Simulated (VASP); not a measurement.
# PaGe (I4mm) in VASP: single point with PBEsol

Aim: the single point of PaGe with PBEsol.

Everything below comes from runs of VASP 6.6.1. Logs are shortened: lines on timing, memory, paths and dates and some standing lists are left out, and cuts for length are marked.

## (1) The cell of the first run

It takes space group I4mm (No. 107, tetragonal). Conventional cell: a = 4.085 Å, b = 4.085 Å, c = 5.778 Å, α = 90.00°, β = 90.00°, γ = 90.00°. Within 3.5 Å of Pa (site symmetry 4mm) lie 6 Ge at 2.69 to 3.09 Å. Ge (site symmetry 4mm) has 6 Pa at 2.69 to 3.09 Å within 3.5 Å.

## (2) Single point, PBEsol, collinear spin (atom 2 (Ge) moved 0.2 Å along x)

INCAR

```
  PREC = Accurate
  ENCUT = 520
  EDIFF = 1E-7
  ISMEAR = 0
  SIGMA = 0.05
  LREAL = False
  LASPH = True
  NELM = 150
  ALGO = Normal
  ISIF = 2
  LWAVE = False
  LCHARG = True
  ISPIN = 2
  MAGMOM = 0.05 0
  LORBIT = 11
  LMAXMIX = 6
  GGA = PS
  LELF = True
  LVHAR = True
  NBANDS = 24
```

KPOINTS

```
Automatic mesh
0
Gamma
  10 10 10
```

POSCAR

```
PaGe
1.0
    0.0000000000      2.8888411184      2.8888411184
    2.8888411184      0.0000000000      2.8888411184
    2.8888411184      2.8888411184      0.0000000000
Pa Ge
1 1
Direct
    0.5000000000      0.5000000000      0.5000000000
   -0.0346159570      0.0346159570      0.0346159570
```

Potentials or basis: VASP PAW PBE potentials, release 64 (Pa, Ge_d).

Run with:

```console
cat potpaw_PBE.64/Pa/POTCAR potpaw_PBE.64/Ge_d/POTCAR > POTCAR
mpirun -np 1 vasp_std > vasp.out
```

OUTCAR:

```text
PREC = Accurate
   ENCUT = 520
   EDIFF = 1E-7
   ISMEAR = 0
   LREAL = False
   LASPH = True
   NELM = 150
   ISIF = 2
   ISPIN = 2
   LORBIT = 11
   GGA = PS

 ion  position               nearest neighbor table
   1  0.500  0.500  0.500-   2 2.69   2 2.90   2 2.90   2 2.90   2 2.90   2 3.09
   2  0.965  0.035  0.035-   1 2.69   1 2.90   1 2.90   1 2.90   1 2.90   1 3.09

  LATTYP: Found a face centered cubic cell.
 ALAT       =     5.7776822368

  Lattice vectors:

 A1 = (   0.0000000000,   2.8888411184,   2.8888411184)
 A2 = (   2.8888411184,   0.0000000000,   2.8888411184)
 A3 = (   2.8888411184,   2.8888411184,   0.0000000000)

Analysis of symmetry for initial positions (statically):
=====================================================================
 Subroutine PRICEL returns:
 Original cell was already a primitive cell.

 Routine SETGRP: Setting up the symmetry group for a
 face centered cubic supercell.

 Subroutine GETGRP returns: Found  8 space group operations
 (whereof  8 operations were pure point group operations)
 out of a pool of 48 trial point group operations.

The static configuration has the point symmetry C_4v.

Analysis of symmetry for dynamics (positions and initial velocities):
=====================================================================
 Subroutine PRICEL returns:
 Original cell was already a primitive cell.

 Routine SETGRP: Setting up the symmetry group for a
 face centered cubic supercell.

 Subroutine GETGRP returns: Found  8 space group operations
 (whereof  8 operations were pure point group operations)
 out of a pool of 48 trial point group operations.

The dynamic configuration has the point symmetry C_4v.

Analysis of structural, dynamic, and magnetic symmetry:
=====================================================================
 Subroutine PRICEL returns:
 Original cell was already a primitive cell.

 Routine SETGRP: Setting up the symmetry group for a
 face centered cubic supercell.

 Subroutine GETGRP returns: Found  8 space group operations
 (whereof  8 operations were pure point group operations)
 out of a pool of 48 trial point group operations.

The overall configuration has the point symmetry C_4v.

 Subroutine INISYM returns: Found  8 space group operations
 (whereof  8 operations are pure point group operations),
 and found     1 'primitive' translations

----------------------------------------------------------------------------------------

                                     Primitive cell

  volume of cell :      48.2171

  direct lattice vectors                    reciprocal lattice vectors
     0.000000000  2.888841118  2.888841118    -0.173079785  0.173079785  0.173079785
     2.888841118  0.000000000  2.888841118     0.173079785 -0.173079785  0.173079785
     2.888841118  2.888841118  0.000000000     0.173079785  0.173079785 -0.173079785

  length of vectors
     4.085438289  4.085438289  4.085438289     0.299782982  0.299782982  0.299782982

  position of ions in fractional coordinates (direct lattice)
     0.500000000  0.500000000  0.500000000
     0.965384043  0.034615957  0.034615957

  ion indices of the primitive-cell ions
   primitive index   ion index
                 1           1
                 2           2

----------------------------------------------------------------------------------------

 KPOINTS: Automatic mesh

Automatic generation of k-mesh.
 Grid dimensions read from file:
 generate k-points for:   10   10   10

 Generating k-lattice:

  Cartesian coordinates                     Fractional coordinates (reciprocal lattice)
    -0.017307979  0.017307979  0.017307979     0.100000000  0.000000000  0.000000000
     0.017307979 -0.017307979  0.017307979     0.000000000  0.100000000  0.000000000
     0.017307979  0.017307979 -0.017307979     0.000000000  0.000000000  0.100000000

  Length of vectors
     0.029978298  0.029978298  0.029978298

  Shift w.r.t. Gamma in fractional coordinates (k-lattice)
     0.000000000  0.000000000  0.000000000

 Subroutine IBZKPT returns following result:
 ===========================================

 Found    102 irreducible k-points:

 Following reciprocal coordinates:
            Coordinates               Weight
  0.000000  0.000000  0.000000      1.000000
  0.100000  0.000000  0.000000      8.000000
  0.200000  0.000000  0.000000      8.000000
  0.300000  0.000000  0.000000      8.000000
  0.400000  0.000000  0.000000      8.000000
  0.500000  0.000000  0.000000      4.000000
[... 16 lines left out ...]
 -0.100000  0.100000  0.000000      8.000000
  0.000000 -0.100000  0.100000      4.000000
 [... further k-points ...]
   k-points           NKPTS =    102   k-points in BZ     NKDIM =    102   number of bands    NBANDS=     24
   number of dos      NEDOS =    301   number of ions     NIONS =      2
   total plane-waves  NPLWV =  27000
   dimension x,y,z NGX =    30 NGY =   30 NGZ =   30
   dimension x,y,z NGXF=    60 NGYF=   60 NGZF=   60
   ions per type =               1   1
   NGX,Y,Z   is equivalent  to a cutoff of  12.21, 12.21, 12.21 a.u.
   NGXF,Y,Z  is equivalent  to a cutoff of  24.42, 24.42, 24.42 a.u.
 SYSTEM =  unknown system
   PREC   = accura    normal or accurate (medium, high low for compatibility)
   ISTART =      0    job   : 0-new  1-cont  2-samecut
   ICHARG =      2    charge: 1-file 2-atom 10-const
   ISPIN  =      2    spin polarized calculation?
   LNONCOLLINEAR =      F non collinear calculations
   LSORBIT =      F    spin-orbit coupling
   LASPH  =      T    aspherical Exc in radial PAW
   ENCUT  =  520.0 eV  38.22 Ry    6.18 a.u.   7.60  7.60  7.60*2*pi/ulx,y,z
   NELM   =    150;   NELMIN=  2; NELMDL= -5     # of ELM steps
   EDIFF  = 0.1E-06   stopping-criterion for ELM
   LREAL  =      F    real-space projection
   EDIFFG = 0.1E-05   stopping-criterion for IOM
   NSW    =      0    number of steps for IOM
   IBRION =     -1    ionic relax: 0-MD 1-quasi-New 2-CG
   NFREE  =      0    steps in history (QN), initial steepest desc. (CG)
   ISIF   =      2    stress and relaxation
   ISYM   =      2    0-nonsym 1-usesym 2-fastsym
   POTIM  = 0.5000    time-step for ionic-motion
   TEBEG  =    0.0;   TEEND  =   0.0 temperature during run
   PSTRESS=    0.0 pullay stress
   NELECT =      27.0000    total number of electrons
   NUPDOWN=      -1.0000    fix difference up-down
   EMIN   =  10.00;   EMAX   =-10.00  energy-range for DOS
[... 5 lines left out ...]
     AMIX     =   0.40;   BMIX     =  1.00
     AMIX_MAG =   1.60;   BMIX_MAG =  1.00
  volume/ion in A,a.u.               =      24.11       162.69
  Fermi-wavevector in a.u.,A,eV,Ry     =   1.349364  2.549928 24.773257  1.820783
  Thomas-Fermi vector in A             =   2.476957
   LORBIT       =     11    0 simple, 1 ext, 2 COOP (PROOUT), +10 PAW based schemes
   GGA     = PS    functional components
   LHFCALC =     F    Hartree Fock is set to
   AEXX    =    0.0000 exact exchange contribution
   IVDW    =     0    specifies the selected vdW correction
   LEPSILON=     F    determine dielectric tensor
   LRPA    =     F    only Hartree local field effects (RPA)
 spin polarized calculation
 Gauss-broadening in eV      SIGMA  =   0.05
  energy-cutoff  :      520.00
  volume of cell :       48.22
 maximum number of plane-waves:      1315
   NGX = 15   NGY = 15   NGZ = 15

 number of electron      26.9999988 magnetization       0.0000074

 number of electron      26.9999988 magnetization      -0.0000078

 Free energy of the ion-electron system (eV)
  ---------------------------------------------------
  ext. energy  EPLUGINS =         0.00000000
  ---------------------------------------------------
  free energy    TOTEN  =       -15.82434296 eV

  energy without entropy =      -15.82061618  energy(sigma->0) =      -15.82247957

 E-fermi :   8.5957     XC(G=0): -11.3592

 val. band max:        8.5907287567   @ k =   0.2000   0.1000   0.4000
 cond. band min:       8.5995320584   @ k =   0.0000   0.5000   0.2000
 fundamental gap:      0.0088033017
 Fermi energy:         8.5957118523

 spin component 1

 k-point     1 :       0.0000    0.0000    0.0000
  band No.  band energies     occupation
      1     -33.6709      1.00000
      2     -14.7481      1.00000
      3     -14.7201      1.00000
      4     -14.6893      1.00000
      5     -14.6893      1.00000
      6     -14.6774      1.00000
[... 16 lines left out ...]
     23      13.3090      0.00000
     24      13.3157      0.00000
[... 598 lines left out ...]
      2     -14.7502      1.00000
      3     -14.7298      1.00000
      4     -14.6893      1.00000
      5     -14.6880      1.00000
      6     -14.6766      1.00000
[... 16 lines left out ...]
     23      12.5823      0.00000
     24      14.0759      0.00000

 [... further k-points ...]

 spin component 2

 k-point     1 :       0.0000    0.0000    0.0000
  band No.  band energies     occupation
      1     -33.6709      1.00000
      2     -14.7481      1.00000
      3     -14.7201      1.00000
      4     -14.6893      1.00000
      5     -14.6893      1.00000
      6     -14.6774      1.00000
[... 16 lines left out ...]
     23      13.3090      0.00000
     24      13.3099      0.00000
[... 598 lines left out ...]
      2     -14.7502      1.00000
      3     -14.7298      1.00000
      4     -14.6893      1.00000
      5     -14.6880      1.00000
      6     -14.6766      1.00000
[... 16 lines left out ...]
     23      12.5823      0.00000
     24      14.0759      0.00000

 [... further k-points ...]

------------------------ aborting loop because EDIFF is reached ----------------------------------------

  FORCE on cell =-STRESS in cart. coord.  units (eV):
  Direction    XX          YY          ZZ          XY          YZ          ZX
  --------------------------------------------------------------------------------------
  -------------------------------------------------------------------------------------
  Total        1.4868708     -0.1684522     -0.1684522     -0.0000000     -0.0000000      0.0000000
  in kB       49.4063592     -5.5973980     -5.5973980     -0.0000000     -0.0000000      0.0000000
  external PRESSURE =      12.7371877 kB  Pullay stress =       0.0000000 kB

 VOLUME and BASIS-vectors are now :
 -----------------------------------------------------------------------------
  energy-cutoff  :      520.00
  volume of cell :       48.22
      direct lattice vectors                 reciprocal lattice vectors
     0.000000000  2.888841118  2.888841118    -0.173079785  0.173079785  0.173079785
     2.888841118  0.000000000  2.888841118     0.173079785 -0.173079785  0.173079785
     2.888841118  2.888841118  0.000000000     0.173079785  0.173079785 -0.173079785

 POSITION                                       TOTAL-FORCE (eV/Angst)
 -----------------------------------------------------------------------------------
      2.88884      2.88884      2.88884         1.810545      0.000000      0.000000
      0.20000      2.88884      2.88884        -1.810545      0.000000      0.000000
 -----------------------------------------------------------------------------------
    total drift:                                0.000426     -0.000000     -0.000001

  FREE ENERGIE OF THE ION-ELECTRON SYSTEM (eV)
  ---------------------------------------------------
  free  energy   TOTEN  =       -15.8243429571 eV

  energy  without entropy=      -15.8206161817  energy(sigma->0) =      -15.82247957

 total charge

# of ion       s       p       d       f       tot
--------------------------------------------------
    1        2.163   5.939   1.329   1.136  10.567
    2        1.167   1.420  10.005   0.000  12.592
--------------------------------------------------
tot          3.330   7.358  11.334   1.136  23.158

 magnetization (x)

# of ion       s       p       d       f       tot
--------------------------------------------------
    1        0.000  -0.000  -0.000   0.000   0.000
    2       -0.000   0.000   0.000   0.000   0.000
--------------------------------------------------
tot          0.000  -0.000  -0.000   0.000   0.000
```

Wall time 3.1 min (1 thread of Intel Xeon Platinum 8375C at 2.90GHz (Ice Lake), shared host); peak memory 0.35 GiB.

Results:

- Free energy: -15.8243 eV
- Pressure: 1.3 GPa
- Largest force: 1.811 eV/Å
- Net moment: 0.00 μB per cell
- Valence electrons inside the program's atomic spheres: Pa 10.57; Ge 12.59

Forces in eV/Å, atoms in the order of the input:
```
Pa   1.811  0.000  0.000
Ge  -1.811  0.000  0.000
```

Caveat: the cell differs from its parent crystal (atom 2 (Ge) moved 0.2 Å along x); the stress differs along the axes, from -1 to 5 GPa; the PAW data sets were made with another functional, which shifts forces and pressure a little; spin-orbit coupling is left out, which moves the levels of the heavy elements.
